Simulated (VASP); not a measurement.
Input of a VASP 6.6.1 run:

Contents of INCAR:

```
  PREC = Accurate
  ENCUT = 500
  EDIFF = 1E-6
  ISMEAR = 0
  SIGMA = 0.2
  LREAL = False
  LASPH = True
  NELM = 120
  ALGO = Normal
  ISIF = 2
  LWAVE = False
  LCHARG = True
  GGA = PE
  LELF = True
  LVHAR = True
  NBANDS = 46
  GGA_COMPAT = False
```

File KPOINTS:

```
regular mesh
0
Gamma
  3 3 3
```

POSCAR

```
Sn3S5
1.0
    0.0000000000      5.5510281095      5.5510281095
    5.5510281095      0.0000000000      5.5510281095
    5.5510281095      5.5510281095      0.0000000000
Sn S
3 5
Direct
    0.7500000000      0.7500000000      0.7500000000
    0.2500000000      0.2500000000      0.2500000000
    0.5000000000      0.5000000000      0.5000000000
    0.6248203277      0.6248203277      0.6248203277
    0.6248203277      0.6248203277      0.1255390169
    0.6248203277      0.1255390169      0.6248203277
    0.1255390169      0.6248203277      0.6248203277
    0.0000000000      0.0000000000      0.0000000000
```

Potentials or basis: VASP PAW PBE potentials, release 64 (Sn_d, S).

Command:

```console
$ cat potpaw_PBE.64/Sn_d/POTCAR potpaw_PBE.64/S/POTCAR > POTCAR
$ mpirun -np 1 vasp_std > vasp.out
```

Question: Predict the band gap on the k mesh.

Answer: Zero (bands 36 and 37 overlap by 0.18 eV).

Question: Predict the pressure.

Answer: -0.2 GPa.

Question: Estimate the largest force.

Answer: 0.041 eV/Å.

Forces on the atoms (eV/Å):
```
Sn   0.000  0.000  0.000
Sn   0.000  0.000  0.000
Sn   0.000  0.000  0.000
S   -0.024 -0.024 -0.024
S    0.024  0.024 -0.024
S    0.024 -0.024  0.024
S   -0.024  0.024  0.024
S    0.000  0.000  0.000
```

Caveat: semilocal functionals underestimate gaps, and a narrow one can read as zero; spin-orbit coupling is left out, which moves the levels of the heavy elements.

Time and hardware: the PBE single point behind this (8 atoms in its input) needed 87 s (wall time) on one MPI rank of Intel Xeon 8481C. The host was shared, so the time is rough.
